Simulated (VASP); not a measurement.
# CaOsC2 in VASP: notebook

Runs on CaOsC2. Level: PBE. Tasks: single point.

Everything below comes from runs of VASP 6.6.1. Logs are shortened: lines on timing, memory, paths and dates and some standing lists are left out, and cuts for length are marked.

## (1) The cell of the first run

The typed cell holds 8 atoms: a = 3.382 Å, b = 3.385 Å, c = 11.749 Å, α = 89.99°, β = 90.04°, γ = 119.65°.

## (2) Single point, PBE

File INCAR:

```
SYSTEM = CaOsC2
  PREC = Accurate
  ENCUT = 520
  EDIFF = 1E-6
  ISMEAR = 0
  SIGMA = 0.2
  LREAL = .False.
  LASPH = .True.
  NELM = 80
  ALGO = Fast
  ISIF = 2
  LWAVE = .False.
  LCHARG = .False.
  GGA = PE
  NBANDS = 36
```

File KPOINTS:

```
Automatic mesh
0
Gamma
  6 6 2
  0 0 0
```

File POSCAR:

```
CaOsC2
1.0
    3.3817151513      0.0091083016      0.0005226400
   -1.6826820111      2.9376794399      0.0005714905
   -0.0091599904     -0.0042926518     11.7494381380
Ca Os C
2 2 4
Direct
    0.5001215990      0.4996583028      0.3770897244
    0.4998385258      0.5003035601      0.8770592522
   -0.1659200179      0.1653770974      0.1586242841
    0.1658055750     -0.1653618552      0.6585965712
   -0.1652822688      0.1645808721      0.0064781471
    0.1679021151      0.8311458533      0.2098602260
    0.1654740967      0.8352976453      0.5064563829
    0.8320603751      0.1689985239      0.7098171123
```

Potentials or basis: VASP PAW PBE potentials, release 64 (Ca_sv, Os, C).

Command:

```console
$ cat potpaw_PBE.64/Ca_sv/POTCAR potpaw_PBE.64/Os/POTCAR potpaw_PBE.64/C/POTCAR > POTCAR
$ mpirun -np 1 vasp_std > vasp.out
```

OUTCAR:

```text
SYSTEM = CaOsC2
   PREC = Accurate
   ENCUT = 520
   EDIFF = 1E-6
   ISMEAR = 0
   LREAL = .False.
   LASPH = .True.
   NELM = 80
   ISIF = 2
   GGA = PE

 ion  position               nearest neighbor table
   1  0.500  0.500  0.377-   7 2.48   7 2.48   7 2.48   3 3.23   3 3.23   3 3.23
   2  0.500  0.500  0.877-   5 2.48   5 2.48   5 2.48   4 3.23   4 3.23   4 3.23
   3  0.834  0.165  0.159-   5 1.79   6 2.04   6 2.05   6 2.05   1 3.23   1 3.23   1 3.23
   4  0.166  0.835  0.659-   7 1.79   8 2.05   8 2.05   8 2.05   2 3.23   2 3.23   2 3.23
   5  0.835  0.165  0.006-   3 1.79   2 2.48   2 2.48   2 2.48
   6  0.168  0.831  0.210-   3 2.04   3 2.05   3 2.05
   7  0.165  0.835  0.506-   4 1.79   1 2.48   1 2.48   1 2.48
   8  0.832  0.169  0.710-   4 2.05   4 2.05   4 2.05

  LATTYP: Found a triclinic cell.
 ALAT       =     5.8501835469
 B/A-ratio  =     0.5786939681
 C/A-ratio  =     2.0083886939
 COS(alpha) =     0.0002392721
 COS(beta)  =     0.0005003530
 COS(gamma) =     0.8646532178

  Lattice vectors:

 A1 = (   5.0643971624,  -2.9285711383,  -0.0000488505)
 A2 = (   1.6826820111,  -2.9376794399,  -0.0005714905)
 A3 = (   0.0091599904,   0.0042926518, -11.7494381380)

Analysis of symmetry for initial positions (statically):
=====================================================================
 Subroutine PRICEL returns:
 Original cell was already a primitive cell.

 Routine SETGRP: Setting up the symmetry group for a
 triclinic supercell.

 Subroutine GETGRP returns: Found  1 space group operations
 (whereof  1 operations were pure point group operations)
 out of a pool of  2 trial point group operations.

The static configuration has the point symmetry C_1 .

Analysis of symmetry for dynamics (positions and initial velocities):
=====================================================================
 Subroutine PRICEL returns:
 Original cell was already a primitive cell.

 Routine SETGRP: Setting up the symmetry group for a
 triclinic supercell.

 Subroutine GETGRP returns: Found  1 space group operations
 (whereof  1 operations were pure point group operations)
 out of a pool of  2 trial point group operations.

The dynamic configuration has the point symmetry C_1 .

 Subroutine INISYM returns: Found  1 space group operations
 (whereof  1 operations are pure point group operations),
 and found     1 'primitive' translations

----------------------------------------------------------------------------------------

                                     Primitive cell

  volume of cell :     116.9037

  direct lattice vectors                    reciprocal lattice vectors
     3.381715151  0.009108302  0.000522640     0.295252386  0.169118422  0.000291969
    -1.682682011  2.937679440  0.000571490    -0.000915452  0.339880350  0.000123461
    -0.009159990 -0.004292652 11.749438138    -0.000013089 -0.000024054  0.085110434

  length of vectors
     3.381727458  3.385465931 11.749442493     0.340257398  0.339881605  0.085110438

  position of ions in fractional coordinates (direct lattice)
     0.500121599  0.499658303  0.377089724
     0.499838526  0.500303560  0.877059252
     0.834079982  0.165377097  0.158624284
     0.165805575  0.834638145  0.658596571
     0.834717731  0.164580872  0.006478147
     0.167902115  0.831145853  0.209860226
     0.165474097  0.835297645  0.506456383
     0.832060375  0.168998524  0.709817112

  ion indices of the primitive-cell ions
   primitive index   ion index
                 1           1
                 2           2
                 3           3
                 4           4
                 5           5
                 6           6
                 7           7
                 8           8

----------------------------------------------------------------------------------------

 KPOINTS: Automatic mesh

Automatic generation of k-mesh.
 Grid dimensions read from file:
 generate k-points for:    6    6    2

 Generating k-lattice:

  Cartesian coordinates                     Fractional coordinates (reciprocal lattice)
     0.049208731  0.028186404  0.000048662     0.166666667 -0.000000000  0.000000000
    -0.000152575  0.056646725  0.000020577     0.000000000  0.166666667 -0.000000000
    -0.000006544 -0.000012027  0.042555217    -0.000000000  0.000000000  0.500000000

  Length of vectors
     0.056709566  0.056646934  0.042555219

  Shift w.r.t. Gamma in fractional coordinates (k-lattice)
     0.000000000  0.000000000  0.000000000

 Subroutine IBZKPT returns following result:
 ===========================================

 Found     40 irreducible k-points:

 Following reciprocal coordinates:
            Coordinates               Weight
  0.000000  0.000000  0.000000      1.000000
  0.166667  0.000000 -0.000000      2.000000
  0.333333  0.000000 -0.000000      2.000000
  0.500000  0.000000  0.000000      1.000000
 -0.000000  0.166667 -0.000000      2.000000
  0.166667  0.166667 -0.000000      2.000000
[... 16 lines left out ...]
  0.333333  0.000000  0.500000      2.000000
  0.500000  0.000000  0.500000      1.000000
 [... further k-points ...]
   k-points           NKPTS =     40   k-points in BZ     NKDIM =     40   number of bands    NBANDS=     36
   number of dos      NEDOS =    301   number of ions     NIONS =      8
   total plane-waves  NPLWV =  70560
   dimension x,y,z NGX =    28 NGY =   28 NGZ =   90
   dimension x,y,z NGXF=    56 NGYF=   56 NGZF=  180
   ions per type =               2   2   4
   NGX,Y,Z   is equivalent  to a cutoff of  13.76, 13.75, 12.73 a.u.
   NGXF,Y,Z  is equivalent  to a cutoff of  27.53, 27.50, 25.47 a.u.
 SYSTEM =  CaOsC2
   PREC   = accura    normal or accurate (medium, high low for compatibility)
   ISTART =      0    job   : 0-new  1-cont  2-samecut
   ICHARG =      2    charge: 1-file 2-atom 10-const
   ISPIN  =      1    spin polarized calculation?
   LNONCOLLINEAR =      F non collinear calculations
   LSORBIT =      F    spin-orbit coupling
   LASPH  =      T    aspherical Exc in radial PAW
   ENCUT  =  520.0 eV  38.22 Ry    6.18 a.u.   6.29  6.29 21.85*2*pi/ulx,y,z
   NELM   =     80;   NELMIN=  2; NELMDL= -5     # of ELM steps
   EDIFF  = 0.1E-05   stopping-criterion for ELM
   LREAL  =      F    real-space projection
   EDIFFG = 0.1E-04   stopping-criterion for IOM
   NSW    =      0    number of steps for IOM
   IBRION =     -1    ionic relax: 0-MD 1-quasi-New 2-CG
   NFREE  =      0    steps in history (QN), initial steepest desc. (CG)
   ISIF   =      2    stress and relaxation
   ISYM   =      2    0-nonsym 1-usesym 2-fastsym
   POTIM  = 0.5000    time-step for ionic-motion
   TEBEG  =    0.0;   TEEND  =   0.0 temperature during run
   PSTRESS=    0.0 pullay stress
   NELECT =      52.0000    total number of electrons
   NUPDOWN=      -1.0000    fix difference up-down
   EMIN   =  10.00;   EMAX   =-10.00  energy-range for DOS
   EFERMI =   0.00;   METHOD = LEGACY
   ISMEAR =     0;   SIGMA  =   0.20  broadening in eV -4-tet -1-fermi 0-gaus
   EFERMI_NEDOS =   21; number of points for ismear=-14 and -15
   IALGO  =     68    algorithm
   IMIX   =      4    mixing-type and parameters
     AMIX     =   0.40;   BMIX     =  1.00
     AMIX_MAG =   1.60;   BMIX_MAG =  1.00
  volume/ion in A,a.u.               =      14.61        98.61
  Fermi-wavevector in a.u.,A,eV,Ry     =   1.249683  2.361559 21.248326  1.561708
  Thomas-Fermi vector in A             =   2.383712
   LORBIT       =      0    0 simple, 1 ext, 2 COOP (PROOUT), +10 PAW based schemes
   GGA     = PE    functional components
   LHFCALC =     F    Hartree Fock is set to
   AEXX    =    0.0000 exact exchange contribution
   IVDW    =     0    specifies the selected vdW correction
   LEPSILON=     F    determine dielectric tensor
   LRPA    =     F    only Hartree local field effects (RPA)
 non-spin polarized calculation
 RMM-DIIS sequential band-by-band and
 Gauss-broadening in eV      SIGMA  =   0.20
  energy-cutoff  :      520.00
  volume of cell :      116.90
 maximum number of plane-waves:      3164
 NGX is ok and might be reduce to    28
   NGX = 13   NGY = 13   NGZ = 43

 number of electron      52.0000003 magnetization

 Free energy of the ion-electron system (eV)
  ---------------------------------------------------
  ext. energy  EPLUGINS =         0.00000000
  ---------------------------------------------------
  free energy    TOTEN  =       -58.58501658 eV

  energy without entropy =      -58.48923111  energy(sigma->0) =      -58.53712385

 E-fermi :   5.3561     XC(G=0): -10.9231

 val. band max:        5.3363863596   @ k =   0.5000   0.3333  -0.0000
 cond. band min:       5.3609751830   @ k =   0.1667   0.5000  -0.0000
 fundamental gap:      0.0245888233
 Fermi energy:         5.3560510140

 k-point     1 :       0.0000    0.0000    0.0000
  band No.  band energies     occupation
      1     -35.0533      2.00000
      2     -35.0521      2.00000
      3     -16.1853      2.00000
      4     -16.1717      2.00000
      5     -15.9321      2.00000
      6     -15.9311      2.00000
[... 28 lines left out ...]
     35       9.6331      0.00000
     36       9.6950      0.00000

 k-point     2 :       0.1667    0.0000   -0.0000
  band No.  band energies     occupation
      1     -35.0374      2.00000
      2     -35.0362      2.00000
      3     -16.1523      2.00000
      4     -16.1424      2.00000
      5     -16.0657      2.00000
      6     -16.0644      2.00000
[... 28 lines left out ...]
     35       9.6818      0.00000
     36      10.1050      0.00000

 k-point     3 :       0.3333    0.0000   -0.0000
  band No.  band energies     occupation
      1     -35.0053      2.00000
      2     -35.0041      2.00000
      3     -16.3266      2.00000
      4     -16.3238      2.00000
      5     -16.0829      2.00000
      6     -16.0795      2.00000
[... 28 lines left out ...]
     35       9.0743      0.00000
     36       9.8040      0.00000
[... 742 lines left out ...]
 k-point    23 :       0.3333    0.0000    0.5000
  band No.  band energies     occupation
      1     -35.0053      2.00000
      2     -35.0041      2.00000
      3     -16.3257      2.00000
      4     -16.3248      2.00000
      5     -16.0817      2.00000
      6     -16.0807      2.00000
[... 28 lines left out ...]
     35       9.0613      0.00000
     36       9.0644      0.00000

 k-point    24 :       0.5000    0.0000    0.5000
  band No.  band energies     occupation
      1     -34.9891      2.00000
      2     -34.9879      2.00000
      3     -16.4495      2.00000
      4     -16.4487      2.00000
      5     -16.0494      2.00000
      6     -16.0484      2.00000
[... 28 lines left out ...]
     35       9.0827      0.00000
     36       9.0835      0.00000

 [... further k-points ...]
[... 5 lines left out ...]
  --------------------------------------------------------------------------------------
  -------------------------------------------------------------------------------------
  Total        0.7804465      0.6100322      1.6261612     -0.0995659      0.0015855      0.0281881
  in kB       10.6961037      8.3605572     22.2867156     -1.3645607      0.0217288      0.3863210
  external PRESSURE =      13.7811255 kB  Pullay stress =       0.0000000 kB

 VOLUME and BASIS-vectors are now :
 -----------------------------------------------------------------------------
  energy-cutoff  :      520.00
  volume of cell :      116.90
      direct lattice vectors                 reciprocal lattice vectors
     3.381715151  0.009108302  0.000522640     0.295252386  0.169118422  0.000291969
    -1.682682011  2.937679440  0.000571490    -0.000915452  0.339880350  0.000123461
    -0.009159990 -0.004292652 11.749438138    -0.000013089 -0.000024054  0.085110434

 POSITION                                       TOTAL-FORCE (eV/Angst)
 -----------------------------------------------------------------------------------
      0.84705      1.47077      4.43114        -0.000819      0.000160     -0.014470
      0.84043      1.47052     10.30550         0.001397     -0.000380     -0.012454
      2.54089      0.49274      1.86428        -0.005716      0.001962      0.348107
     -0.84976      2.45058      7.73870        -0.000419      0.001167      0.350288
      2.54578      0.49106      0.07664        -0.002740      0.000940     -0.374941
     -0.83268      2.44227      2.46630         0.002235      0.000556      0.038339
     -0.85059      2.45317      5.95114         0.000903      0.000644     -0.375731
      2.52292      0.50100      8.34048         0.005160     -0.005049      0.040863
 -----------------------------------------------------------------------------------
    total drift:                               -0.000021     -0.000030      0.001666

  FREE ENERGIE OF THE ION-ELECTRON SYSTEM (eV)
  ---------------------------------------------------
  free  energy   TOTEN  =       -58.5850165776 eV

  energy  without entropy=      -58.4892311144  energy(sigma->0) =      -58.53712385
```

It took 10 min on 1 thread of Oxide Virtual Turin-like, shared host; peak memory 0.31 GiB.

What came out:

```yaml
Free_energy: -58.5850 eV
Pressure: 1.4 GPa
Largest_force: 0.376 eV/Å
Band_gap_on_the_k_mesh: zero (bands 26 and 27 overlap by 1.17 eV)
```

Forces on the atoms (eV/Å):
```
Ca  -0.001  0.000 -0.014
Ca   0.001  0.000 -0.012
Os  -0.006  0.002  0.348
Os   0.000  0.001  0.350
C   -0.003  0.001 -0.375
C    0.002  0.001  0.038
C    0.001  0.001 -0.376
C    0.005 -0.005  0.041
```

Caveat: spin-orbit coupling is left out, which moves the levels of the heavy elements.

## (3) Single point, PBE

This run uses another cell than the first one, of 14.58 Å³/atom.

File INCAR:

```
ALGO     = Fast           # electronic algorithm
EDIFF    = 1E-6           # SCF threshold, eV
ENCUT    = 520            # plane-wave cutoff, eV
GGA      = PE             # functional
ISIF     = 2              # what is computed and relaxed
ISMEAR   = 0              # smearing method
LASPH    = True           # aspherical terms in the spheres
LCHARG   = False          # write CHGCAR
LREAL    = False          # projectors in reciprocal space
LWAVE    = False          # write WAVECAR
NBANDS   = 36             # bands
NELM     = 80             # most SCF steps
PREC     = Accurate       # precision mode
SIGMA    = 0.1            # smearing width, eV
```

File KPOINTS:

```
k-points
0
Gamma
  12 12 4
```

File POSCAR:

```
CaOsC2
1.0
    3.3851960678      0.0000000000      0.0000000000
   -1.6925980339      2.9316657915      0.0000000000
    0.0000000000      0.0000000000     11.7541501671
Ca Os C
2 2 4
Direct
    0.0000000000      0.0000000000      0.3771457825
    0.0000000000      0.0000000000      0.8771457825
    0.3333333333      0.6666666667      0.1583071796
    0.6666666667      0.3333333333      0.6583071796
    0.3333333333      0.6666666667      0.0062220047
    0.6666666667      0.3333333333      0.2103774147
    0.6666666667      0.3333333333      0.5062220047
    0.3333333333      0.6666666667      0.7103774147
```

Potentials or basis: VASP PAW PBE potentials, release 64 (Ca_sv, Os, C).

Command:

```console
$ cat potpaw_PBE.64/Ca_sv/POTCAR potpaw_PBE.64/Os/POTCAR potpaw_PBE.64/C/POTCAR > POTCAR
$ mpirun -np 1 vasp_std > vasp.out
```

Wall time 13 min (1 thread of Oxide Virtual Turin-like, shared host); peak memory 0.36 GiB.

The run converged. Its results:

```
Free energy            : -58.5752 eV
Pressure               : 1.4 GPa
Largest force          : 0.384 eV/Å
Band gap on the k mesh : zero (bands 26 and 27 overlap by 1.19 eV)
```

Forces on the atoms (eV/Å):
```
Ca   0.000  0.000 -0.012
Ca   0.000  0.000 -0.012
Os   0.000  0.000  0.354
Os   0.000  0.000  0.354
C    0.000  0.000 -0.384
C    0.000  0.000  0.041
C    0.000  0.000 -0.384
C    0.000  0.000  0.041
```

Stress tensor (GPa, compression positive):
```
0.88 0.00 0.00
0.00 0.88 0.00
0.00 0.00 2.34
```

Levels at points of the mesh, in eV from the Fermi level:
```tsv
k point	band 24	band 25	band 26	band 27	band 28	band 29
(0.00, 0.00, 0.00)	-2.48	0.54	0.54	1.25	1.25	1.72
(0.50, 0.00, 0.00)	-2.33	-0.59	-0.36	-0.32	0.06	0.12
(0.00, 0.00, 0.50)	-3.15	0.86	0.86	0.86	0.86	2.11
(0.50, 0.00, 0.50)	-2.34	-0.40	-0.40	-0.12	-0.12	0.04
```

Caveat: spin-orbit coupling is left out, which moves the levels of the heavy elements.

The gap in the log of VASP goes by the Fermi energy; the results here count the filled bands.